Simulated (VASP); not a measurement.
WS2: single point with PBE+D3(BJ)

WS2, a slab with vacuum:

```
CELL_PARAMETERS angstrom
3.22300 0.00000 0.00000
-1.61150 2.79120 0.00000
0.00000 0.00000 32.00000
ATOMIC_POSITIONS crystal
W 0.00000 0.00000 0.50000
S 0.33333 0.66667 0.55309
S 0.33333 0.66667 0.44691
```

```
Program             : VASP 6.6.1
Task                : single point
Functional          : PBE
Dispersion          : D3(BJ)
Potentials or basis : VASP PAW PBE potentials, release 64 (W_sv, S)
Cutoff              : 400 eV
k mesh              : 12 × 12 × 1
Occupations         : gaussian, width 0.02 eV
Spin                : no spin polarisation
```

```yaml
Largest_force: 2.342 eV/Å
Band_gap_on_the_k_mesh: 1.56 eV (least direct gap 1.94 eV)
Dispersion_energy_per_atom: -0.289 eV
```

Forces on the atoms (eV/Å):
```
W    0.000  0.000  0.000
S    0.000  0.000 -2.342
S    0.000  0.000  2.342
```

Levels at points of the mesh, in eV from the valence-band top:
```csv
k point,band 9,band 10,band 11,band 12,band 13,band 14,band 15,band 16,band 17,band 18
"(0.00, 0.00, 0.00)",-2.22,-2.22,-1.18,-1.18,-0.46,2.50,2.50,2.64,2.64,4.63
"(0.50, 0.00, 0.00)",-4.10,-2.87,-2.38,-1.02,-0.98,2.71,2.92,3.57,3.95,4.88
```

Run time: 3.7 min on 1 thread of Intel(R) Xeon(R) Processor (Emerald Rapids), on a shared host, peak memory 0.36 GiB.

Caveat: spin-orbit coupling is left out, which moves the levels of the heavy elements.
